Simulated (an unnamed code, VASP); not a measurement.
## Two plane-wave programs on Al7Tl

```
Al Tl
1.0
     5.45082    0.27399    0.30157
     0.27830    5.12216    0.59014
     0.29545    0.57833    5.50559
Al Tl
7 1
Direct
  0.63646 0.01565 0.92949
  0.87442 0.53882 0.79453
  0.10154 0.04127 0.64765
  0.85443 0.48379 0.31375
  0.60785 0.98235 0.45286
  0.41637 0.47622 0.09784
  0.38468 0.48714 0.60371
  0.12425 0.97475 0.16016
```

Change from the starting cell: cell x1, atoms moved at random (sigma 0.15 Å) and cell strained at random (1.5 %), then relaxed without symmetry.

Alike in both runs: functional PBE; k mesh 4 × 4 × 4; occupations gaussian, width 0.2 eV; no spin polarisation.

The unnamed code relaxed the structure, and its values are those at the end. VASP's run is a single point on that final structure, the one shown.

|  | VASP | unnamed code |
| --- | --- | --- |
| version | VASP 6.6.1 | unnamed code |
| potentials or method | VASP PAW PBE potentials, release 64 (Al, Tl_d) | scalar-relativistic, plane waves, PAW |
| plane-wave cutoff (eV) | 520 | 420 |
| valence electrons in the cell | 34 | 34 |

```csv
,VASP,unnamed code,unnamed code less VASP
gap on the k mesh at the Fermi level (eV),none,none,-
pressure (GPa),0.0,0.1,+0.03
rms of the force components (eV/Å),0.004,0.004,-0.0001
```

A gap of «none» marks a metal or a gap that the smearing closes. The functional is the same, so the differences come from potentials, cutoffs and numerics.

Spin-orbit coupling is off throughout.

Time and hardware:

|  | unnamed code | VASP |
| --- | --- | --- |
| wall time | 5.8 min | not given |
| run on | 1 thread | 1 core |
| processor | Arm Neoverse V1 | virtual AMD Turin |
| launch command | `dft run input.yaml --threads 1 --pin off --max-ram 2048MiB --backend cpu --events-out ev --progress --plain --runs-dir out` | `mpirun -np 1 vasp_std > vasp.out` |

Each time is that of a single run on a shared host, so it is rough. The unnamed code's time covers its whole relaxation, of 22 steps. The unnamed code was a development build.
